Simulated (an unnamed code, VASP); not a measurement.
## Two plane-wave programs on Rb

The input INCAR:

```
SYSTEM = Rb
PREC     = Accurate       ! precision mode
ENCUT    = 520            ! plane-wave cutoff, eV
EDIFF    = 1E-7           ! SCF threshold, eV
ISMEAR   = 0              ! smearing method
SIGMA    = 0.15           ! smearing width, eV
LREAL    = .False.        ! projectors in reciprocal space
LASPH    = .True.         ! aspherical terms in the spheres
NELM     = 60             ! most SCF steps
ALGO     = Fast           ! electronic algorithm
ISIF     = 2              ! what is computed and relaxed
LWAVE    = .False.        ! write WAVECAR
LCHARG   = .True.         ! write CHGCAR
GGA      = PE             ! functional
LELF     = .True.         ! ELF
LVHAR    = .True.       
NBANDS   = 10             ! bands
```

The input KPOINTS:

```
regular mesh
0
Gamma
  12 12 12
  0 0 0
```

The input POSCAR:

```
Rb
1.0
   -2.8060000000      2.7779400000      2.7779400000
    2.8060000000     -2.8340600000      2.8340600000
    2.8060000000      2.8340600000     -2.8340600000
Rb
1
Direct
    0.0000000000      0.0000000000      0.0000000000
```

Input for the unnamed code:

```yaml
crystal:
  lattice:
    - [-2.806, 2.77794, 2.77794]
    - [2.806, -2.83406, 2.83406]
    - [2.806, 2.83406, -2.83406]
  atoms:
    - { symbol: Rb, position: [0.0, 0.0, 0.0] }
basis:
  ecutwfc: 420
kpoints:
  mp_grid: { grid: [12, 12, 12] }
hamiltonian:
  xc: pbe
scf:
  occupations: { method: gaussian, width: 0.15 }
output:
  forces: true
  stress: true
  eigenvalues: true
```

Change from the starting cell: strain -0.0200 x Voigt [0, 0, 0, 1, 0, 0], atoms carried along.

Alike in both runs: task single point; functional PBE; k mesh 12 × 12 × 12; occupations gaussian, width 0.15 eV; no spin polarisation.

```csv
,VASP,unnamed code
version,VASP 6.6.1,unnamed code
potentials or method,"VASP PAW PBE potentials, release 64 (Rb_sv)","scalar-relativistic, plane waves, PAW"
plane-wave cutoff (eV),520,420
valence electrons in the cell,9,9
```

|  | VASP | unnamed code | unnamed code less VASP |
| --- | --- | --- | --- |
| gap on the k mesh at the Fermi level (eV) | none | none | - |
| pressure (GPa) | 0.1 | 0.1 | 0.00 |

A gap of «none» marks a metal or a gap that the smearing closes.

How long it took:

|  | unnamed code | VASP |
| --- | --- | --- |
| wall time | 14 s | not given |
| run on | 1 thread | 1 core |
| processor | Arm Neoverse V1 | AMD EPYC 9R45 (Zen 5) |
| launch command | `dft run input.yaml --threads 1 --pin off --max-ram 2560MiB --backend cpu --events-out ev --progress --plain --runs-dir out` | `mpirun -np 1 vasp_std > vasp.out` |

Each time is that of a single run on a shared host, so it is rough. A time includes anything else that the run computed. The unnamed code was a development build.
